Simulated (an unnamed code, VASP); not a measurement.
**ZrH4: VASP beside the unnamed code**

The input INCAR:

```
ALGO     = Normal         # electronic algorithm
EDIFF    = 1E-6           # SCF threshold, eV
EDIFFG   = -0.01          # ionic threshold
ENCUT    = 600            # plane-wave cutoff, eV
GGA      = PE             # functional
IBRION   = 2              # ionic algorithm
ISIF     = 3              # what is computed and relaxed
ISMEAR   = 0              # smearing method
LASPH    = True           # aspherical terms in the spheres
LCHARG   = False          # write CHGCAR
LREAL    = False          # projectors in reciprocal space
LWAVE    = False          # write WAVECAR
NELM     = 60             # most SCF steps
NSW      = 100            # ionic steps
PREC     = Accurate       # precision mode
SIGMA    = 0.1            # smearing width, eV
```

KPOINTS

```
k-points
0
Gamma
  12 12 10
```

Contents of POSCAR:

```
ZrH4
1.0
    1.8771636077     -3.0191778193      0.0000000000
    1.8771636077      3.0191778193      0.0000000000
    0.0000000000      0.0000000000      3.5293110387
Zr H
1 4
Direct
    0.0000000000      0.0000000000      0.0000000000
    0.6605525605      0.3394474395      0.0000000000
    0.3394474395      0.6605525605      0.0000000000
    0.7549914002      0.7549914002      0.5000000000
    0.2450085998      0.2450085998      0.5000000000
```

Input for the unnamed code:

```yaml
crystal:
  lattice:
    - [1.8771636077, -3.0191778193, 0.0]
    - [1.8771636077, 3.0191778193, 0.0]
    - [0.0, 0.0, 3.5293110387]
  atoms:
    - { symbol: Zr, position: [0.0, 0.0, 0.0] }
    - { symbol: H, position: [0.6605525605, 0.3394474395, 0.0] }
    - { symbol: H, position: [0.3394474395, 0.6605525605, 0.0] }
    - { symbol: H, position: [0.7549914002, 0.7549914002, 0.5] }
    - { symbol: H, position: [0.2450085998, 0.2450085998, 0.5] }
basis:
  ecutwfc: 420
kpoints:
  mp_grid: { grid: [12, 12, 10] }
hamiltonian:
  xc: pbe
scf:
  occupations: { method: gaussian, width: 0.1 }
output:
  forces: true
  stress: true
  eigenvalues: true
  write_density: true
  write_potential: true
  elf: true
  volumetric_format: npy
relax:
  adjacent_minimum: "off"
  f_tol: 0.01
  max_steps: 80
  cell: { stress_tol: 0.05 }
```

Change from the starting cell: ordered vacancies on the cation sites of rutile (Cmmm, No. 65).

Alike in both runs: task relaxation of cell and atoms; functional PBE; k mesh 12 × 12 × 10; occupations gaussian, width 0.1 eV; no spin polarisation.

|  | VASP | unnamed code |
| --- | --- | --- |
| version | VASP 6.6.1 | unnamed code |
| potentials or method | VASP PAW PBE potentials, release 64 (Zr_sv, H) | scalar-relativistic, plane waves, PAW |
| plane-wave cutoff (eV) | 600 | 420 |
| valence electrons in the cell | 16 | 16 |

|  | VASP | unnamed code | unnamed code less VASP |
| --- | --- | --- | --- |
| gap on the k mesh at the Fermi level, each at its own relaxed structure (eV) | none | none | - |
| relaxed volume (Å³/atom) | 7.99 | 7.99 | +0.004 |
| relaxed length of the cell vector where the two differ most in proportion (Å) | 3.554 | 3.556 | +0.0024 |

A gap of «none» marks a metal or a gap that the smearing closes.

Cost of the runs:

|  | VASP | unnamed code |
| --- | --- | --- |
| wall time | not given | 87 s |
| run on | 1 core | 1 thread |
| processor | Intel Xeon 6975P-C (Granite Rapids) | Arm Neoverse N1 |
| launch command | `mpirun -np 1 vasp_std > vasp.out` | `dft run input.yaml --threads 1 --pin off --max-ram 2560MiB --backend cpu --events-out ev --progress --plain --runs-dir out` |

Each time is that of a single run on a shared host, so it is rough. The unnamed code's time covers its whole relaxation, of 6 steps. The unnamed code was a development build.
